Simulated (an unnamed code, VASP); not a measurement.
**C: VASP beside the unnamed code**

INCAR

```
SYSTEM = C
  ALGO = Normal
  EDIFF = 1E-6
  ENCUT = 910
  GGA = CA
  GGA_COMPAT = .False.
  ISIF = 2
  ISMEAR = 0
  LASPH = .True.
  LCHARG = .True.
  LELF = .True.
  LREAL = .False.
  LVHAR = .True.
  LWAVE = .False.
  NBANDS = 11
  NELM = 120
  PREC = Accurate
  SIGMA = 0.1
```

KPOINTS

```
k-points
0
Gamma
  8 8 8
  0 0 0
```

The input POSCAR:

```
C
1.0
    0.0000000000      1.7834000000      1.7834000000
    1.7834000000      0.0000000000      1.7834000000
    1.7834000000      1.7834000000      0.0000000000
C
2
Direct
    0.5000000000      0.5000000000      0.5000000000
    0.7500000000      0.7500000000      0.7500000000
```

Input for the unnamed code:

```yaml
crystal:
  lattice:
    - [0.0, 1.7834, 1.7834]
    - [1.7834, 0.0, 1.7834]
    - [1.7834, 1.7834, 0.0]
  atoms:
    - { symbol: C, position: [0.5, 0.5, 0.5] }
    - { symbol: C, position: [0.75, 0.75, 0.75] }
basis:
  ecutwfc: 600.0
kpoints:
  mp_grid: { grid: [8, 8, 8] }
hamiltonian:
  xc: lda
  pseudopotentials: { kind: paw, paw: { folder: soft_1 } }
scf:
  occupations: { method: gaussian, width: 0.1 }
output:
  forces: true
  stress: true
  eigenvalues: true
```

Alike in both runs: task single point; functional LDA; k mesh 8 × 8 × 8; occupations gaussian, width 0.1 eV; no spin polarisation.

|  | VASP | unnamed code |
| --- | --- | --- |
| version | VASP 6.6.1 | unnamed code |
| potentials or method | VASP PAW LDA potentials, release 64 (C_h), cutoff 910 eV | scalar-relativistic, plane waves, PAW |
| valence electrons in the cell | 8 | 8 |

|  | VASP | unnamed code | unnamed code less VASP |
| --- | --- | --- | --- |
| gap on the k mesh at the Fermi level (eV) | 4.10 | 4.11 | +0.008 |
| least direct gap on the mesh (eV) | 5.54 | 5.54 | -0.002 |

LDA's correlation is that of Perdew and Zunger in VASP and of Perdew and Wang (1992) in the unnamed code.

Noted on VASP's run: the cutoff is short for stress, so the pressure is rough.

Cost of the runs:

- unnamed code: 0.51 s of wall time on 2 threads of an AMD EPYC 7R43 (Zen 3), started by `dft run input.yaml --threads 2 --pin off --max-ram 6144MiB --backend cpu --events-out ev --progress --plain --runs-dir out`.

Each run was timed once on a host shared with other jobs, which can slow it. A time includes anything else that the run computed. The unnamed code was a development build. These times show the scale of the cost.
